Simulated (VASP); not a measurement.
# ZnSe (F-43m) in VASP: a series of runs

ZnSe is run at these levels: LDA; tasks: relaxation of cell and atoms, single point.

Everything below comes from runs of VASP 6.6.1. Logs are shortened: lines on timing, memory, paths and dates and some standing lists are left out, and cuts for length are marked.

### 1 The cell of the first run

The structure is cubic, space group F-43m (No. 216). Conventional cell: a = 5.668 Å, b = 5.668 Å, c = 5.668 Å, α = 90.00°, β = 90.00°, γ = 90.00°. Within 3.2 Å of Zn (site symmetry -43m) lie 4 Se at 2.45 Å. Within 3.2 Å of Se (site symmetry -43m) lie 4 Zn at 2.45 Å.

### 2 Relaxation of cell and atoms, LDA

Input file INCAR:

```
SYSTEM = ZnSe
PREC = Accurate
ENCUT = 500
EDIFF = 1E-7
ISMEAR = -1
SIGMA = 0.05
LREAL = .FALSE.
LASPH = .TRUE.
NELM = 120
ALGO = Normal
ISIF = 3
LWAVE = .FALSE.
LCHARG = .FALSE.
IBRION = 2
NSW = 100
EDIFFG = -0.002
GGA_COMPAT = .FALSE.
NELMIN = 4
```

Input file KPOINTS:

```
Automatic mesh
0
G
  12 12 12
  0 0 0
```

Input file POSCAR:

```
ZnSe
1.0
    0.0000000000      2.8338000000      2.8338000000
    2.8338000000      0.0000000000      2.8338000000
    2.8338000000      2.8338000000      0.0000000000
Zn Se
1 1
Direct
    0.0000000000      0.0000000000      0.0000000000
    0.7500000000      0.7500000000      0.7500000000
```

Potentials or basis: VASP PAW LDA potentials, release 64 (Zn, Se).

Launch:

```bash
$ cat potpaw_LDA.64/Zn/POTCAR potpaw_LDA.64/Se/POTCAR > POTCAR
$ mpirun -np 1 vasp_std > vasp.out
```

OUTCAR:

```text
SYSTEM = ZnSe
   PREC = Accurate
   ENCUT = 500
   EDIFF = 1E-7
   ISMEAR = -1
   LREAL = .FALSE.
   LASPH = .TRUE.
   NELM = 120
   ISIF = 3
   IBRION = 2
   NSW = 100
   EDIFFG = -0.002
   NELMIN = 4

 ion  position               nearest neighbor table
   1  0.000  0.000  0.000-   2 2.45   2 2.45   2 2.45   2 2.45
   2  0.750  0.750  0.750-   1 2.45   1 2.45   1 2.45   1 2.45

  LATTYP: Found a face centered cubic cell.
 ALAT       =     5.6676000000

  Lattice vectors:

 A1 = (   0.0000000000,   2.8338000000,   2.8338000000)
 A2 = (   2.8338000000,   0.0000000000,   2.8338000000)
 A3 = (   2.8338000000,   2.8338000000,   0.0000000000)

Analysis of symmetry for initial positions (statically):
=====================================================================
 Subroutine PRICEL returns:
 Original cell was already a primitive cell.

 Routine SETGRP: Setting up the symmetry group for a
 face centered cubic supercell.

 Subroutine GETGRP returns: Found 24 space group operations
 (whereof 24 operations were pure point group operations)
 out of a pool of 48 trial point group operations.

The static configuration has the point symmetry T_d .

Analysis of symmetry for dynamics (positions and initial velocities):
=====================================================================
 Subroutine PRICEL returns:
 Original cell was already a primitive cell.

 Routine SETGRP: Setting up the symmetry group for a
 face centered cubic supercell.

 Subroutine GETGRP returns: Found 24 space group operations
 (whereof 24 operations were pure point group operations)
 out of a pool of 48 trial point group operations.

The dynamic configuration has the point symmetry T_d .

 Subroutine INISYM returns: Found 24 space group operations
 (whereof 24 operations are pure point group operations),
 and found     1 'primitive' translations

----------------------------------------------------------------------------------------

                                     Primitive cell

  volume of cell :      45.5132

  direct lattice vectors                    reciprocal lattice vectors
     0.000000000  2.833800000  2.833800000    -0.176441527  0.176441527  0.176441527
     2.833800000  0.000000000  2.833800000     0.176441527 -0.176441527  0.176441527
     2.833800000  2.833800000  0.000000000     0.176441527  0.176441527 -0.176441527

  length of vectors
     4.007598393  4.007598393  4.007598393     0.305605690  0.305605690  0.305605690

  position of ions in fractional coordinates (direct lattice)
     0.000000000  0.000000000  0.000000000
     0.750000000  0.750000000  0.750000000

  ion indices of the primitive-cell ions
   primitive index   ion index
                 1           1
                 2           2

----------------------------------------------------------------------------------------

 KPOINTS: Automatic mesh

Automatic generation of k-mesh.
 Grid dimensions read from file:
 generate k-points for:   12   12   12

 Generating k-lattice:

  Cartesian coordinates                     Fractional coordinates (reciprocal lattice)
    -0.014703461  0.014703461  0.014703461     0.083333333  0.000000000  0.000000000
     0.014703461 -0.014703461  0.014703461     0.000000000  0.083333333  0.000000000
     0.014703461  0.014703461 -0.014703461     0.000000000  0.000000000  0.083333333

  Length of vectors
     0.025467141  0.025467141  0.025467141

  Shift w.r.t. Gamma in fractional coordinates (k-lattice)
     0.000000000  0.000000000  0.000000000

 Subroutine IBZKPT returns following result:
 ===========================================

 Found     72 irreducible k-points:

 Following reciprocal coordinates:
            Coordinates               Weight
  0.000000  0.000000  0.000000      1.000000
  0.083333  0.000000  0.000000      8.000000
  0.166667  0.000000  0.000000      8.000000
  0.250000  0.000000  0.000000      8.000000
  0.333333  0.000000  0.000000      8.000000
  0.416667  0.000000  0.000000      8.000000
[... 16 lines left out ...]
  0.500000  0.166667  0.000000     24.000000
 -0.416667  0.166667  0.000000     24.000000
 [... further k-points ...]
   k-points           NKPTS =     72   k-points in BZ     NKDIM =     72   number of bands    NBANDS=     13
   number of dos      NEDOS =    301   number of ions     NIONS =      2
   total plane-waves  NPLWV =  27000
   dimension x,y,z NGX =    30 NGY =   30 NGZ =   30
   dimension x,y,z NGXF=    60 NGYF=   60 NGZF=   60
   ions per type =               1   1
   NGX,Y,Z   is equivalent  to a cutoff of  12.44, 12.44, 12.44 a.u.
   NGXF,Y,Z  is equivalent  to a cutoff of  24.89, 24.89, 24.89 a.u.
 SYSTEM =  ZnSe
   PREC   = accura    normal or accurate (medium, high low for compatibility)
   ISTART =      0    job   : 0-new  1-cont  2-samecut
   ICHARG =      2    charge: 1-file 2-atom 10-const
   ISPIN  =      1    spin polarized calculation?
   LNONCOLLINEAR =      F non collinear calculations
   LSORBIT =      F    spin-orbit coupling
   LASPH  =      T    aspherical Exc in radial PAW
   ENCUT  =  500.0 eV  36.75 Ry    6.06 a.u.   7.31  7.31  7.31*2*pi/ulx,y,z
   NELM   =    120;   NELMIN=  4; NELMDL= -5     # of ELM steps
   EDIFF  = 0.1E-06   stopping-criterion for ELM
   LREAL  =      F    real-space projection
   EDIFFG = -.2E-02   stopping-criterion for IOM
   NSW    =    100    number of steps for IOM
   IBRION =      2    ionic relax: 0-MD 1-quasi-New 2-CG
   NFREE  =      1    steps in history (QN), initial steepest desc. (CG)
   ISIF   =      3    stress and relaxation
   ISYM   =      2    0-nonsym 1-usesym 2-fastsym
   POTIM  = 0.5000    time-step for ionic-motion
   TEBEG  =    0.0;   TEEND  =   0.0 temperature during run
   PSTRESS=    0.0 pullay stress
   NELECT =      18.0000    total number of electrons
   NUPDOWN=      -1.0000    fix difference up-down
   EMIN   =  10.00;   EMAX   =-10.00  energy-range for DOS
   EFERMI =   0.00;   METHOD = LEGACY
   ISMEAR =    -1;   SIGMA  =   0.05  broadening in eV -4-tet -1-fermi 0-gaus
   EFERMI_NEDOS =   21; number of points for ismear=-14 and -15
   IALGO  =     38    algorithm
   IMIX   =      4    mixing-type and parameters
     AMIX     =   0.40;   BMIX     =  1.00
     AMIX_MAG =   1.60;   BMIX_MAG =  1.00
  volume/ion in A,a.u.               =      22.76       153.57
  Fermi-wavevector in a.u.,A,eV,Ry     =   1.201673  2.270834 19.647073  1.444019
  Thomas-Fermi vector in A             =   2.337476
   LORBIT       =      0    0 simple, 1 ext, 2 COOP (PROOUT), +10 PAW based schemes
   GGA     = CA    functional components
   LHFCALC =     F    Hartree Fock is set to
   AEXX    =    0.0000 exact exchange contribution
   IVDW    =     0    specifies the selected vdW correction
   LEPSILON=     F    determine dielectric tensor
   LRPA    =     F    only Hartree local field effects (RPA)
 conjugate gradient relaxation of ions
 non-spin polarized calculation
  energy-cutoff  :      500.00
  volume of cell :       45.51
 maximum number of plane-waves:      1185
 NGX is ok and might be reduce to    30

--------------------------------------- Ionic step        1  -------------------------------------------

 number of electron      18.0000011 magnetization

 Free energy of the ion-electron system (eV)
  ---------------------------------------------------
  ext. energy  EPLUGINS =         0.00000000
  ---------------------------------------------------
  free energy    TOTEN  =        -7.35134735 eV

  energy without entropy =       -7.35134725  energy(sigma->0) =       -7.35134730

------------------------ aborting loop because EDIFF is reached ----------------------------------------

  FORCE on cell =-STRESS in cart. coord.  units (eV):
  Direction    XX          YY          ZZ          XY          YZ          ZX
  --------------------------------------------------------------------------------------
  -------------------------------------------------------------------------------------
  Total       -0.8794520     -0.8794520     -0.8794520     -0.0000000     -0.0000000     -0.0000000
  in kB      -30.9588744    -30.9588744    -30.9588744     -0.0000000     -0.0000000     -0.0000000
  external PRESSURE =     -30.9588744 kB  Pullay stress =       0.0000000 kB
[... 57 lines left out ...]
  energy  without entropy=       -7.3704840285  energy(sigma->0) =       -7.37048403

--------------------------------------- Ionic step        3  -------------------------------------------

 number of electron      17.9999987 magnetization

 Free energy of the ion-electron system (eV)
  ---------------------------------------------------
  ext. energy  EPLUGINS =         0.00000000
  ---------------------------------------------------
  free energy    TOTEN  =        -7.37299510 eV

  energy without entropy =       -7.37299508  energy(sigma->0) =       -7.37299509

 E-fermi :   2.6320     XC(G=0):  -9.9153

 val. band max:        1.9439680676   @ k =   0.0000   0.0000   0.0000
 cond. band min:       3.2128596511   @ k =   0.0000   0.0000   0.0000
 fundamental gap:      1.2688915835
 Fermi energy:         2.6319892761

 k-point     1 :       0.0000    0.0000    0.0000
  band No.  band energies     occupation
      1     -11.6677      2.00000
      2      -4.9199      2.00000
      3      -4.9199      2.00000
      4      -4.9199      2.00000
      5      -4.5161      2.00000
      6      -4.5161      2.00000
      7       1.9440      2.00000
      8       1.9440      2.00000
      9       1.9440      2.00000
     10       3.2129      0.00002
     11       7.6298      0.00000
     12       7.6298      0.00000
     13       7.6298      0.00000
[... 353 lines left out ...]
 k-point    24 :      -0.4167    0.1667    0.0000
  band No.  band energies     occupation
      1     -10.7021      2.00000
      2      -4.8199      2.00000
      3      -4.7854      2.00000
      4      -4.5425      2.00000
      5      -4.5044      2.00000
      6      -4.3245      2.00000
      7      -3.3757      2.00000
      8      -0.3022      2.00000
      9       0.7172      2.00000
     10       5.5873      0.00000
     11       7.6615      0.00000
     12       9.0284      0.00000
     13      10.4698      0.00000

 [... further k-points ...]
[... 5 lines left out ...]
  --------------------------------------------------------------------------------------
  -------------------------------------------------------------------------------------
  Total       -0.0008251     -0.0008251     -0.0008251     -0.0000000      0.0000000      0.0000000
  in kB       -0.0304863     -0.0304863     -0.0304863     -0.0000000      0.0000000      0.0000000
  external PRESSURE =      -0.0304863 kB  Pullay stress =       0.0000000 kB
[... 17 lines left out ...]
  FREE ENERGIE OF THE ION-ELECTRON SYSTEM (eV)
  ---------------------------------------------------
  free  energy   TOTEN  =        -7.3729950990 eV

  energy  without entropy=       -7.3729950841  energy(sigma->0) =       -7.37299509

 reached required accuracy - stopping structural energy minimisation
```

It took 99 s on 1 thread of Intel Xeon (Emerald Rapids), shared host; peak memory 0.18 GiB.

What came out:

| Quantity | Value |
| --- | --- |
| Free energy | -7.3730 eV |
| Relaxed volume | 21.68 Å³/atom |
| Relaxed cell | a = 3.943 Å, b = 3.943 Å, c = 3.943 Å, α = 60.00°, β = 60.00°, γ = 60.00° |
| Space group after relaxing (to 0.1 Å) | F-43m (No. 216) |
| Energy gained by relaxing | 10.8 meV/atom |
| Ionic steps | 3 |
| Pressure after relaxing | 0.0 GPa |
| Band gap on the k mesh | 1.27 eV |

The path:
```
step  energy change (eV)  largest force (eV/Å)  pressure (GPa)  volume (Å³)
   1              0.0000                0.0000           -3.10        45.51
   2             -0.0191                0.0000            1.17        42.68
   3             -0.0216                0.0000            0.00        43.36
```

Final structure:
```
CELL_PARAMETERS angstrom
0.00000 2.78846 2.78846
2.78846 0.00000 2.78846
2.78846 2.78846 0.00000
ATOMIC_POSITIONS crystal
Zn 0.00000 0.00000 0.00000
Se 0.75000 0.75000 0.75000
```

LDA usually gives volumes a few per cent too small. Zero-point motion and thermal expansion aren't in these numbers.

### 3 Single point, LDA

This run uses another cell than the first one, of 21.57 Å³/atom.

Input file INCAR:

```
  PREC = Accurate
  ENCUT = 500
  EDIFF = 1E-6
  ISMEAR = -1
  SIGMA = 0.05
  LREAL = F
  LASPH = T
  NELM = 120
  ALGO = Normal
  ISIF = 2
  LWAVE = F
  LCHARG = F
  NBANDS = 16
  GGA_COMPAT = F
```

Input file KPOINTS:

```
Automatic mesh
0
Gamma
  12 12 12
```

Input file POSCAR:

```
ZnSe
1.0
    0.0000000000      2.7837590411      2.7837590411
    2.7837590411      0.0000000000      2.7837590411
    2.7837590411      2.7837590411      0.0000000000
Zn Se
1 1
Direct
    0.0000000000      0.0000000000      0.0000000000
    0.7500000000      0.7500000000      0.7500000000
```

Potentials or basis: VASP PAW LDA potentials, release 64 (Zn, Se).

Launch:

```bash
$ cat potpaw_LDA.64/Zn/POTCAR potpaw_LDA.64/Se/POTCAR > POTCAR
$ mpirun -np 1 vasp_std > vasp.out
```

It took 49 s on 1 thread of Intel Xeon (Emerald Rapids), shared host; peak memory 0.18 GiB.

Results (log left out):

```yaml
Free_energy: -7.3726 eV
Pressure: 0.4 GPa
Band_gap_on_the_k_mesh: 1.29 eV
```

Levels at points of the mesh, in eV from the valence-band top:
| k point | band 7 | band 8 | band 9 | band 10 | band 11 | band 12 |
| --- | --- | --- | --- | --- | --- | --- |
| (0.00, 0.00, 0.00) | 0.00 | 0.00 | 0.00 | 1.29 | 5.68 | 5.68 |
| (0.50, 0.00, 0.00) | -5.64 | -0.96 | -0.96 | 2.47 | 6.27 | 6.27 |
| (0.50, 0.50, 0.00) | -5.07 | -2.40 | -2.40 | 2.69 | 3.32 | 10.93 |
